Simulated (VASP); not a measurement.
Input of a VASP 6.6.1 run:

Contents of INCAR:

```
SYSTEM = WC3
PREC = Accurate
ENCUT = 600
EDIFF = 1E-6
ISMEAR = 0
SIGMA = 0.1
LREAL = .False.
LASPH = .True.
NELM = 120
ALGO = Normal
ISIF = 2
LWAVE = .False.
LCHARG = .False.
GGA = PE
NBANDS = 36
GGA_COMPAT = .False.
```

Contents of KPOINTS:

```
Automatic mesh
0
Gamma
  6 6 6
  0 0 0
```

File POSCAR:

```
WC3
1.0
    4.8347672515      0.0000000000      0.0000000000
   -2.4173836257      4.1870312612      0.0000000000
    0.0000000000      0.0000000000      3.8806466868
W C
2 6
Direct
    0.3333333333      0.6666666667      0.2500000000
    0.6666666667      0.3333333333      0.7500000000
    0.8330000000      0.6660000000      0.2500000000
    0.1670000000      0.8330000000      0.7500000000
    0.3340000000      0.1670000000      0.2500000000
    0.1670000000      0.3340000000      0.7500000000
    0.8330000000      0.1670000000      0.2500000000
    0.6660000000      0.8330000000      0.7500000000
```

Potentials or basis: VASP PAW PBE potentials, release 64 (W_sv, C).

The run is started by

```bash
$ cat potpaw_PBE.64/W_sv/POTCAR potpaw_PBE.64/C/POTCAR > POTCAR
$ mpirun -np 1 vasp_std > vasp.out
```

Task: Estimate the pressure.

Result: -26.9 GPa.

Task: What does it give for the band gap on the k mesh?

Result: Zero (bands 26 and 27 overlap by 1.15 eV).

Stress tensor (GPa, compression positive):
```
-39.08   0.00   0.00
  0.00 -39.08   0.00
  0.00   0.00  -2.49
```

Caveat: the stress differs along the axes, from -39 to -2 GPa; spin-orbit coupling is left out, which moves the levels of the heavy elements; forces of over 1 eV/Å act on the atoms, so gaps and moduli don't describe the material at rest.

Cost: the PBE single point behind this (8 atoms in its input) took 2.3 min on one MPI rank of Intel Xeon (Emerald Rapids). The host was shared, so the time is rough.
